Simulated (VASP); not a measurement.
# Cd2Te (P4/mmm) in VASP: notebook

Runs on Cd2Te. Level: PBE. Tasks: single point, relaxation of cell and atoms.

Everything below comes from runs of VASP 6.6.1. Logs are shortened: lines on timing, memory, paths and dates and some standing lists are left out, and cuts for length are marked.

## 1. The cell of the first run

The structure is tetragonal, space group P4/mmm (No. 123). Conventional cell: a = 3.986 Å, b = 3.986 Å, c = 5.793 Å, α = 90.00°, β = 90.00°, γ = 90.00°. Within 3.6 Å of Cd (site symmetry 4mm) lie 2 Cd at 2.72 to 3.07 Å and 4 Te at 3.21 Å. Te (site symmetry 4/mmm) has 8 Cd at 3.21 Å and 4 Te at 3.99 Å within 4.2 Å.

The cell was generated, and may not be a known phase.

## 2. Single point, PBE

File INCAR:

```
PREC = Accurate
ENCUT = 500
EDIFF = 1E-6
ISMEAR = 0
SIGMA = 0.2
LREAL = False
LASPH = True
NELM = 120
ALGO = Normal
ISIF = 2
LWAVE = False
LCHARG = True
GGA = PE
LELF = True
LVHAR = True
NBANDS = 22
GGA_COMPAT = False
```

File KPOINTS:

```
Automatic mesh
0
Gamma
  5 5 3
```

File POSCAR:

```
Cd2Te
1.0
    3.9863243284      0.0000000000      0.0000000000
    0.0000000000      3.9863243284      0.0000000000
    0.0000000000      0.0000000000      5.7930952725
Cd Te
2 1
Direct
    0.5000000000      0.5000000000      0.7351507613
    0.5000000000      0.5000000000      0.2648492387
    0.0000000000      0.0000000000      0.0000000000
```

Potentials or basis: VASP PAW PBE potentials, release 64 (Cd, Te).

On the command line:

```sh
$ cat potpaw_PBE.64/Cd/POTCAR potpaw_PBE.64/Te/POTCAR > POTCAR
$ mpirun -np 1 vasp_std > vasp.out
```

OUTCAR:

```text
PREC = Accurate
   ENCUT = 500
   EDIFF = 1E-6
   ISMEAR = 0
   LREAL = False
   LASPH = True
   NELM = 120
   ISIF = 2
   GGA = PE

 ion  position               nearest neighbor table
   1  0.500  0.500  0.735-   2 2.72   2 3.07   3 3.21   3 3.21   3 3.21   3 3.21
   2  0.500  0.500  0.265-   1 2.72   1 3.07   3 3.21   3 3.21   3 3.21   3 3.21
   3  0.000  0.000  0.000-   1 3.21   2 3.21   1 3.21   2 3.21   1 3.21   2 3.21   1 3.21   2 3.21

  LATTYP: Found a simple tetragonal cell.
 ALAT       =     3.9863243284
 C/A-ratio  =     1.4532423344

  Lattice vectors:

 A1 = (   3.9863243284,   0.0000000000,   0.0000000000)
 A2 = (   0.0000000000,   3.9863243284,   0.0000000000)
 A3 = (   0.0000000000,   0.0000000000,   5.7930952725)

Analysis of symmetry for initial positions (statically):
=====================================================================
 Subroutine PRICEL returns:
 Original cell was already a primitive cell.

 Routine SETGRP: Setting up the symmetry group for a
 simple tetragonal supercell.

 Subroutine GETGRP returns: Found 16 space group operations
 (whereof 16 operations were pure point group operations)
 out of a pool of 16 trial point group operations.

The static configuration has the point symmetry D_4h.

Analysis of symmetry for dynamics (positions and initial velocities):
=====================================================================
 Subroutine PRICEL returns:
 Original cell was already a primitive cell.

 Routine SETGRP: Setting up the symmetry group for a
 simple tetragonal supercell.

 Subroutine GETGRP returns: Found 16 space group operations
 (whereof 16 operations were pure point group operations)
 out of a pool of 16 trial point group operations.

The dynamic configuration has the point symmetry D_4h.

 Subroutine INISYM returns: Found 16 space group operations
 (whereof 16 operations are pure point group operations),
 and found     1 'primitive' translations

----------------------------------------------------------------------------------------

                                     Primitive cell

  volume of cell :      92.0568

  direct lattice vectors                    reciprocal lattice vectors
     3.986324328  0.000000000  0.000000000     0.250857662  0.000000000  0.000000000
     0.000000000  3.986324328  0.000000000     0.000000000  0.250857662  0.000000000
     0.000000000  0.000000000  5.793095272     0.000000000  0.000000000  0.172619291

  length of vectors
     3.986324328  3.986324328  5.793095272     0.250857662  0.250857662  0.172619291

  position of ions in fractional coordinates (direct lattice)
     0.500000000  0.500000000  0.735150761
     0.500000000  0.500000000  0.264849239
     0.000000000  0.000000000  0.000000000

  ion indices of the primitive-cell ions
   primitive index   ion index
                 1           1
                 2           2
                 3           3

----------------------------------------------------------------------------------------

 KPOINTS: Automatic mesh

Automatic generation of k-mesh.
 Grid dimensions read from file:
 generate k-points for:    5    5    3

 Generating k-lattice:

  Cartesian coordinates                     Fractional coordinates (reciprocal lattice)
     0.050171532  0.000000000  0.000000000     0.200000000  0.000000000  0.000000000
     0.000000000  0.050171532  0.000000000     0.000000000  0.200000000  0.000000000
     0.000000000  0.000000000  0.057539764     0.000000000  0.000000000  0.333333333

  Length of vectors
     0.050171532  0.050171532  0.057539764

  Shift w.r.t. Gamma in fractional coordinates (k-lattice)
     0.000000000  0.000000000  0.000000000

 Subroutine IBZKPT returns following result:
 ===========================================

 Found     12 irreducible k-points:

 Following reciprocal coordinates:
            Coordinates               Weight
  0.000000  0.000000  0.000000      1.000000
  0.200000  0.000000  0.000000      4.000000
  0.400000  0.000000  0.000000      4.000000
  0.200000  0.200000  0.000000      4.000000
  0.400000  0.200000  0.000000      8.000000
  0.400000  0.400000  0.000000      4.000000
  0.000000  0.000000  0.333333      2.000000
  0.200000  0.000000  0.333333      8.000000
  0.400000  0.000000  0.333333      8.000000
  0.200000  0.200000  0.333333      8.000000
  0.400000  0.200000  0.333333     16.000000
  0.400000  0.400000  0.333333      8.000000
   k-points           NKPTS =     12   k-points in BZ     NKDIM =     12   number of bands    NBANDS=     22
   number of dos      NEDOS =    301   number of ions     NIONS =      3
   total plane-waves  NPLWV =  37800
   dimension x,y,z NGX =    30 NGY =   30 NGZ =   42
   dimension x,y,z NGXF=    60 NGYF=   60 NGZF=   84
   ions per type =               2   1
   NGX,Y,Z   is equivalent  to a cutoff of  12.51, 12.51, 12.05 a.u.
   NGXF,Y,Z  is equivalent  to a cutoff of  25.02, 25.02, 24.11 a.u.
 SYSTEM =  unknown system
   PREC   = accura    normal or accurate (medium, high low for compatibility)
   ISTART =      0    job   : 0-new  1-cont  2-samecut
   ICHARG =      2    charge: 1-file 2-atom 10-const
   ISPIN  =      1    spin polarized calculation?
   LNONCOLLINEAR =      F non collinear calculations
   LSORBIT =      F    spin-orbit coupling
   LASPH  =      T    aspherical Exc in radial PAW
   ENCUT  =  500.0 eV  36.75 Ry    6.06 a.u.   7.27  7.27 10.56*2*pi/ulx,y,z
   NELM   =    120;   NELMIN=  2; NELMDL= -5     # of ELM steps
   EDIFF  = 0.1E-05   stopping-criterion for ELM
   LREAL  =      F    real-space projection
   EDIFFG = 0.1E-04   stopping-criterion for IOM
   NSW    =      0    number of steps for IOM
   IBRION =     -1    ionic relax: 0-MD 1-quasi-New 2-CG
   NFREE  =      0    steps in history (QN), initial steepest desc. (CG)
   ISIF   =      2    stress and relaxation
   ISYM   =      2    0-nonsym 1-usesym 2-fastsym
   POTIM  = 0.5000    time-step for ionic-motion
   TEBEG  =    0.0;   TEEND  =   0.0 temperature during run
   PSTRESS=    0.0 pullay stress
   NELECT =      30.0000    total number of electrons
   NUPDOWN=      -1.0000    fix difference up-down
   EMIN   =  10.00;   EMAX   =-10.00  energy-range for DOS
   EFERMI =   0.00;   METHOD = LEGACY
   ISMEAR =     0;   SIGMA  =   0.20  broadening in eV -4-tet -1-fermi 0-gaus
   EFERMI_NEDOS =   21; number of points for ismear=-14 and -15
   IALGO  =     38    algorithm
   IMIX   =      4    mixing-type and parameters
     AMIX     =   0.40;   BMIX     =  1.00
     AMIX_MAG =   1.60;   BMIX_MAG =  1.00
  volume/ion in A,a.u.               =      30.69       207.08
  Fermi-wavevector in a.u.,A,eV,Ry     =   1.126583  2.128934 17.268374  1.269190
  Thomas-Fermi vector in A             =   2.263266
   LORBIT       =      0    0 simple, 1 ext, 2 COOP (PROOUT), +10 PAW based schemes
   GGA     = PE    functional components
   LHFCALC =     F    Hartree Fock is set to
   AEXX    =    0.0000 exact exchange contribution
   IVDW    =     0    specifies the selected vdW correction
   LEPSILON=     F    determine dielectric tensor
   LRPA    =     F    only Hartree local field effects (RPA)
 non-spin polarized calculation
 Gauss-broadening in eV      SIGMA  =   0.20
  energy-cutoff  :      500.00
  volume of cell :       92.06
 maximum number of plane-waves:      2349
 NGX is ok and might be reduce to    30

 number of electron      30.0000009 magnetization

 Free energy of the ion-electron system (eV)
  ---------------------------------------------------
  ext. energy  EPLUGINS =         0.00000000
  ---------------------------------------------------
  free energy    TOTEN  =        -4.86492928 eV

  energy without entropy =       -4.83812506  energy(sigma->0) =       -4.85152717

 E-fermi :   2.4283     XC(G=0):  -9.2069

 val. band max:        2.2534703488   @ k =   0.2000   0.2000   0.3333
 cond. band min:       2.4320590845   @ k =   0.4000   0.0000   0.0000
 fundamental gap:      0.1785887357
 Fermi energy:         2.4283195425

 k-point     1 :       0.0000    0.0000    0.0000
  band No.  band energies     occupation
      1      -9.0179      2.00000
      2      -6.6058      2.00000
      3      -6.1115      2.00000
      4      -6.1115      2.00000
      5      -5.9116      2.00000
      6      -5.7625      2.00000
[... 14 lines left out ...]
     21       9.3656      0.00000
     22       9.3656      0.00000

 k-point     2 :       0.2000    0.0000    0.0000
  band No.  band energies     occupation
      1      -8.8259      2.00000
      2      -6.6041      2.00000
      3      -6.0991      2.00000
      4      -6.0892      2.00000
      5      -5.8739      2.00000
      6      -5.7729      2.00000
[... 14 lines left out ...]
     21       9.4900      0.00000
     22       9.7666      0.00000

 k-point     3 :       0.4000    0.0000    0.0000
  band No.  band energies     occupation
      1      -8.4671      2.00000
      2      -6.6046      2.00000
      3      -6.0767      2.00000
      4      -5.9628      2.00000
      5      -5.8381      2.00000
      6      -5.8288      2.00000
[... 14 lines left out ...]
     21       9.7723      0.00000
     22      10.9416      0.00000

 k-point     4 :       0.2000    0.2000    0.0000
  band No.  band energies     occupation
      1      -8.6509      2.00000
      2      -6.6012      2.00000
      3      -6.1609      2.00000
      4      -6.0301      2.00000
      5      -5.8302      2.00000
      6      -5.7729      2.00000
[... 14 lines left out ...]
     21       9.3351      0.00000
     22       9.9763      0.00000

 k-point     5 :       0.4000    0.2000    0.0000
  band No.  band energies     occupation
      1      -8.3295      2.00000
      2      -6.5989      2.00000
      3      -6.1613      2.00000
      4      -6.0739      2.00000
      5      -5.7703      2.00000
      6      -5.7263      2.00000
[... 14 lines left out ...]
     21       9.1912      0.00000
     22       9.5864      0.00000

 k-point     6 :       0.4000    0.4000    0.0000
  band No.  band energies     occupation
      1      -8.0835      2.00000
      2      -6.5899      2.00000
      3      -6.2413      2.00000
      4      -6.2037      2.00000
      5      -5.7958      2.00000
      6      -5.6684      2.00000
[... 14 lines left out ...]
     21       7.0900      0.00000
     22       8.8121      0.00000

 k-point     7 :       0.0000    0.0000    0.3333
  band No.  band energies     occupation
      1      -8.9795      2.00000
      2      -6.3169      2.00000
      3      -5.9594      2.00000
      4      -5.9594      2.00000
      5      -5.8771      2.00000
      6      -5.7977      2.00000
[... 14 lines left out ...]
     21      10.2632      0.00000
     22      10.8819      0.00000

 k-point     8 :       0.2000    0.0000    0.3333
  band No.  band energies     occupation
      1      -8.7948      2.00000
      2      -6.3062      2.00000
      3      -5.9574      2.00000
      4      -5.9516      2.00000
      5      -5.8432      2.00000
      6      -5.7673      2.00000
[... 14 lines left out ...]
     21       9.6582      0.00000
     22       9.9139      0.00000

 k-point     9 :       0.4000    0.0000    0.3333
  band No.  band energies     occupation
      1      -8.4509      2.00000
      2      -6.2914      2.00000
      3      -5.9369      2.00000
      4      -5.9295      2.00000
      5      -5.7999      2.00000
      6      -5.7983      2.00000
[... 14 lines left out ...]
     21       9.3857      0.00000
     22       9.4976      0.00000

 k-point    10 :       0.2000    0.2000    0.3333
  band No.  band energies     occupation
      1      -8.6246      2.00000
      2      -6.2964      2.00000
      3      -6.0012      2.00000
      4      -5.9278      2.00000
      5      -5.8040      2.00000
      6      -5.7631      2.00000
[... 14 lines left out ...]
     21       9.3564      0.00000
     22      10.3052      0.00000

 k-point    11 :       0.4000    0.2000    0.3333
  band No.  band energies     occupation
      1      -8.3119      2.00000
      2      -6.2826      2.00000
      3      -6.0082      2.00000
      4      -5.9644      2.00000
      5      -5.7985      2.00000
      6      -5.7460      2.00000
[... 14 lines left out ...]
     21       9.5144      0.00000
     22      10.4324      0.00000

 k-point    12 :       0.4000    0.4000    0.3333
  band No.  band energies     occupation
      1      -8.0625      2.00000
      2      -6.2695      2.00000
      3      -6.0658      2.00000
      4      -6.0441      2.00000
      5      -5.8655      2.00000
      6      -5.6766      2.00000
[... 14 lines left out ...]
     21       9.2779      0.00000
     22      10.3042      0.00000

------------------------ aborting loop because EDIFF is reached ----------------------------------------

  FORCE on cell =-STRESS in cart. coord.  units (eV):
  Direction    XX          YY          ZZ          XY          YZ          ZX
  --------------------------------------------------------------------------------------
  -------------------------------------------------------------------------------------
  Total        0.0547595      0.0547595      0.1568233      0.0000000      0.0000000      0.0000000
  in kB        0.9530474      0.9530474      2.7293879      0.0000000      0.0000000      0.0000000
  external PRESSURE =       1.5451609 kB  Pullay stress =       0.0000000 kB

 VOLUME and BASIS-vectors are now :
 -----------------------------------------------------------------------------
  energy-cutoff  :      500.00
  volume of cell :       92.06
      direct lattice vectors                 reciprocal lattice vectors
     3.986324328  0.000000000  0.000000000     0.250857662  0.000000000  0.000000000
     0.000000000  3.986324328  0.000000000     0.000000000  0.250857662  0.000000000
     0.000000000  0.000000000  5.793095272     0.000000000  0.000000000  0.172619291

 POSITION                                       TOTAL-FORCE (eV/Angst)
 -----------------------------------------------------------------------------------
      1.99316      1.99316      4.25880         0.000000      0.000000     -0.018241
      1.99316      1.99316      1.53430        -0.000000      0.000000      0.018241
      0.00000      0.00000      0.00000         0.000000     -0.000000      0.000000
 -----------------------------------------------------------------------------------
    total drift:                                0.000000      0.000000      0.000000

  FREE ENERGIE OF THE ION-ELECTRON SYSTEM (eV)
  ---------------------------------------------------
  free  energy   TOTEN  =        -4.8649292833 eV

  energy  without entropy=       -4.8381250595  energy(sigma->0) =       -4.85152717
```

Run time: 15 s. Hardware: 1 thread of Intel Xeon (Emerald Rapids), shared host; peak memory 0.19 GiB.

Results:

| Item | Value |
| --- | --- |
| Free energy | -4.8649 eV |
| Pressure | 0.2 GPa |
| Largest force | 0.018 eV/Å |
| Band gap on the k mesh | zero (bands 15 and 16 overlap by 0.50 eV) |

Forces in eV/Å, atoms in the order of the input:
```
Cd   0.000  0.000 -0.018
Cd   0.000  0.000  0.018
Te   0.000  0.000  0.000
```

Stress tensor (GPa, compression positive):
```
0.10 0.00 0.00
0.00 0.10 0.00
0.00 0.00 0.27
```

Caveat: the k points lie up to 0.36 Å⁻¹ apart; semilocal functionals underestimate gaps, and a narrow one can read as zero; spin-orbit coupling is left out, which moves the levels of the heavy elements.

[end of part 1 of 2]

The gap in the log of VASP goes by the Fermi energy; the results here count the filled bands.